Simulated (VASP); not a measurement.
## InCuO: single point with PBE

InCuO:

```xyz
3
Lattice="2.7023 -2.8449 0.1129 2.7023 2.8449 0.1129 -0.1295 0.0000 3.2141" Properties=species:S:1:pos:R:3 pbc="T T T"
In    0.2233    0.0000   -0.0821
Cu    3.4509    0.0000    1.6421
O     1.5640    0.0000    1.5853
```

The cell was generated, and may not be a known phase.

```json
{
  "Program": "VASP 6.6.1",
  "Task": "single point",
  "Functional": "PBE",
  "Potentials or basis": "VASP PAW PBE potentials, release 64 (In_d, Cu, O)",
  "Cutoff": "600 eV",
  "k mesh": "4 × 4 × 4",
  "Occupations": "gaussian, width 0.15 eV",
  "Spin": "collinear spin",
  "Starting moments": "[0.0, 1.0, 0.0] μB"
}
```

- Pressure: 0.0 GPa
- Largest force: 0.087 eV/Å
- Band gap on the k mesh: zero (filled and empty bands overlap)
- Net moment: 0.00 μB per cell
- Valence electrons inside the program's atomic spheres: In 11.38; Cu 9.88; O 4.95

Forces on the atoms (eV/Å):
```
In  -0.014  0.000 -0.008
Cu   0.086  0.000  0.014
O   -0.072  0.000 -0.006
```

Stress tensor (GPa, compression positive):
```
 0.05  0.00 -0.07
 0.00  0.00  0.00
-0.07  0.00 -0.08
```

Levels at points of the mesh, in eV from the Fermi level:
Spin up:
```csv
k point,band 11,band 12,band 13,band 14,band 15,band 16,band 17,band 18,band 19,band 20
"(0.00, 0.00, 0.00)",-2.34,-1.92,-1.88,-1.70,-1.57,2.84,5.20,6.70,6.99,8.60
"(0.50, 0.00, 0.00)",-1.99,-1.95,-1.94,-1.39,-1.14,-0.03,5.52,6.27,8.62,8.74
"(0.50, 0.50, 0.00)",-2.63,-2.05,-1.96,-1.78,-1.70,1.99,3.01,4.96,10.59,11.76
"(0.00, 0.00, 0.50)",-2.22,-2.12,-1.63,-1.24,-0.47,0.04,5.82,6.39,7.38,8.98
"(0.50, 0.00, 0.50)",-2.27,-1.92,-1.49,-1.27,-1.10,1.74,3.12,4.07,7.66,8.75
"(0.50, 0.50, 0.50)",-2.63,-2.22,-1.85,-1.72,0.81,1.26,2.15,2.28,6.18,6.75
```
Spin down:
| k point | band 12 | band 13 | band 14 | band 15 | band 16 | band 17 | band 18 | band 19 |
| --- | --- | --- | --- | --- | --- | --- | --- | --- |
| (0.00, 0.00, 0.00) | -1.92 | -1.88 | -1.70 | -1.57 | 2.84 | 5.20 | 6.70 | 6.99 |
| (0.50, 0.00, 0.00) | -1.95 | -1.94 | -1.39 | -1.14 | -0.03 | 5.52 | 6.27 | 8.62 |
| (0.50, 0.50, 0.00) | -2.05 | -1.96 | -1.78 | -1.70 | 1.99 | 3.01 | 4.96 | 10.59 |
| (0.00, 0.00, 0.50) | -2.12 | -1.63 | -1.24 | -0.47 | 0.04 | 5.82 | 6.39 | 7.38 |
| (0.50, 0.00, 0.50) | -1.92 | -1.49 | -1.27 | -1.10 | 1.74 | 3.12 | 4.07 | 7.66 |
| (0.50, 0.50, 0.50) | -2.22 | -1.85 | -1.72 | 0.81 | 1.26 | 2.15 | 2.28 | 6.18 |

Wall time 40 s on 1 thread of Intel Xeon 8481C, with other jobs on the host, peak memory 0.23 GiB.

Caveat: the k points lie up to 0.49 Å⁻¹ apart, too coarse for converged energies and pressures of a metal; spin-orbit coupling is left out, which moves the levels of the heavy elements. With open d or f shells a metallic result of PBE can be an artefact of self-interaction; +U or a hybrid may open a gap.
